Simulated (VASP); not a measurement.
Set up this calculation in VASP 6.6.1, as the native input.

```
Task                            : G0W0 quasiparticle levels
Functional                      : r2SCAN
Potentials or basis             : VASP PAW PBE potentials, release 64 (Si_GW, C_GW)
Cutoff                          : 500 eV
k mesh                          : 6 × 6 × 4
Occupations                     : gaussian, width 0.01 eV
Spin                            : no spin polarisation
Dipole correction               : no
GW scheme                       : G0W0
GW iterations                   : 1
Cutoff of the response function : 140
Frequency points                : 96
Empty bands                     : 155
Further INCAR settings          : ALGO = EVGW0; EDIFF = 1e-08; NBANDS = 163
```

Crystal: SiC.

```
CELL_PARAMETERS angstrom
3.07536 0.00000 0.00000
-1.53768 2.66334 0.00000
0.00000 0.00000 5.04811
ATOMIC_POSITIONS crystal
Si 0.33333 0.66667 0.49959
Si 0.66667 0.33333 0.99959
C 0.33333 0.66667 0.87541
C 0.66667 0.33333 0.37541
```

The input as run:

POSCAR

```
SiC
1.0
    3.0753564100      0.0000000000      0.0000000000
   -1.5376782050      2.6633367767      0.0000000000
    0.0000000000      0.0000000000      5.0481087359
Si C
2 2
Direct
    0.3333333333      0.6666666667      0.4995917744
    0.6666666667      0.3333333333      0.9995917744
    0.3333333333      0.6666666667      0.8754082256
    0.6666666667      0.3333333333      0.3754082256
```

INCAR.step1

```
SYSTEM = SiC
PREC = Accurate
ENCUT = 500
EDIFF = 1E-8
ISMEAR = 0
SIGMA = 0.01
LREAL = .FALSE.
LASPH = .TRUE.
NELM = 100
ALGO = Normal
LWAVE = .TRUE.
LCHARG = .FALSE.
METAGGA = R2SCAN
LMIXTAU = .TRUE.
```

INCAR.step2

```
SYSTEM = SiC
PREC = Accurate
ENCUT = 500
EDIFF = 1E-8
ISMEAR = 0
SIGMA = 0.01
LREAL = .FALSE.
LASPH = .TRUE.
NELM = 1
ALGO = Exact
LWAVE = .TRUE.
LCHARG = .FALSE.
METAGGA = R2SCAN
LMIXTAU = .TRUE.
NBANDS = 163
LOPTICS = .TRUE.
ISTART = 1
```

INCAR.step3

```
SYSTEM = SiC
PREC = Accurate
ENCUT = 500
EDIFF = 1E-8
ISMEAR = 0
SIGMA = 0.01
LREAL = .FALSE.
LASPH = .TRUE.
ALGO = EVGW0
LWAVE = .FALSE.
LCHARG = .FALSE.
METAGGA = R2SCAN
LMIXTAU = .TRUE.
NELMGW = 1
NBANDS = 163
ENCUTGW = 140.0
NOMEGA = 96
PRECFOCK = Fast
ISTART = 1
NBANDSGW = 16
OMEGAMAX = 20
```

KPOINTS

```
regular mesh
0
G
  6 6 4
  0 0 0
```

Potentials or basis: VASP PAW PBE potentials, release 64 (Si_GW, C_GW).

Run with:

```console
$ cat potpaw_PBE.64/Si_GW/POTCAR potpaw_PBE.64/C_GW/POTCAR > POTCAR
$ cp INCAR.step1 INCAR
$ mpirun -np 1 vasp_std > vasp.out
$ cp INCAR.step2 INCAR
$ mpirun -np 1 vasp_std > vasp.out
$ cp INCAR.step3 INCAR
$ mpirun -np 1 vasp_std > vasp.out
```

Results of the run:

```json
{"Quasiparticle gap": "3.19 eV", "Least direct quasiparticle gap": "5.15 eV", "Band gap of the starting levels on the mesh": "2.66 eV", "Least direct gap of the starting levels on the mesh": "4.48 eV"}
```

Caveat: the k points lie up to 0.39 Å⁻¹ apart; bands, screening cutoff and mesh are small and nothing is extrapolated, so the quasiparticle values aren't converged.

It took 16 min on 1 thread of AMD EPYC 9R45 96-Core Processor (Zen 5), on a shared host, peak memory 0.76 GiB.
